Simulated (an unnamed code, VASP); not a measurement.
## Fe in VASP and in the unnamed code

File INCAR:

```
SYSTEM = Fe
PREC = Accurate
ENCUT = 600
EDIFF = 1E-6
ISMEAR = 1
SIGMA = 1.0
LREAL = .False.
LASPH = .True.
NELM = 120
ALGO = Normal
ISIF = 2
LWAVE = .False.
LCHARG = .True.
LELF = .True.
LVHAR = .True.
NBANDS = 10
GGA_COMPAT = .False.
```

File KPOINTS:

```
Automatic mesh
0
Gamma
  16 16 16
  0 0 0
```

File POSCAR:

```
Fe
1.0
   -1.3498227879      1.3498227879      1.3498227879
    1.3498227879     -1.3498227879      1.3498227879
    1.3498227879      1.3498227879     -1.3498227879
Fe
1
Direct
    0.0000000000      0.0000000000      0.0000000000
```

Input for the unnamed code:

```yaml
crystal:
  lattice:
    - [-1.3498227879, 1.3498227879, 1.3498227879]
    - [1.3498227879, -1.3498227879, 1.3498227879]
    - [1.3498227879, 1.3498227879, -1.3498227879]
  atoms:
    - { symbol: Fe, position: [0.0, 0.0, 0.0] }
hamiltonian:
  xc: lda
  pseudopotentials:
    kind: paw
    paw:
      Fe: "pseudopotentials/Fe.paw"
basis:
  ecutwfc: 420
  fft_grid_basis: typed
kpoints:
  mp_grid: { grid: [16, 16, 16], shift: [0, 0, 0] }
magnetization:
  spin_polarized: false
scf:
  occupations: { method: cold, width: 1.0 }
  lower_state_search: "off"
output:
  stress: true
```

Alike in both runs: task single point; functional LDA; k mesh 16 × 16 × 16; no spin polarisation.

|  | VASP | unnamed code |
| --- | --- | --- |
| version | VASP 6.6.1 | unnamed code |
| potentials or method | VASP PAW LDA potentials, release 64 (Fe), cutoff 600 eV | plane waves (420 eV) with PAW, scalar-relativistic |
| occupations | methfessel-paxton of order 1, width 1 eV | cold, width 1 eV |
| valence electrons in the cell | 8 | 16 |

|  | VASP | unnamed code | unnamed code less VASP |
| --- | --- | --- | --- |
| pressure (GPa) | 2.3 | 3.0 | +0.73 |

LDA's correlation is that of Perdew and Zunger in VASP and of Perdew and Wang (1992) in the unnamed code. VASP's potentials hold 8 valence electrons a cell and the unnamed code's 16, so a difference there can come from the potentials and not from the codes.

Time and hardware:

|  | VASP | unnamed code |
| --- | --- | --- |
| wall time | not given | 0.63 s |
| run on | 1 core | 2 threads |
| processor | AMD EPYC 9R45 (Zen 5) | Arm Neoverse V2 |
| launch command | `mpirun -np 1 vasp_std > vasp.out` | `dft run input.yaml --threads 2 --pin off --max-ram 5120MiB --backend cpu --events-out ev --progress --plain --runs-dir out` |

Each run was timed once on a host shared with other jobs, which can slow it. A run may also have computed things that aren't shown. The unnamed code was a development build.
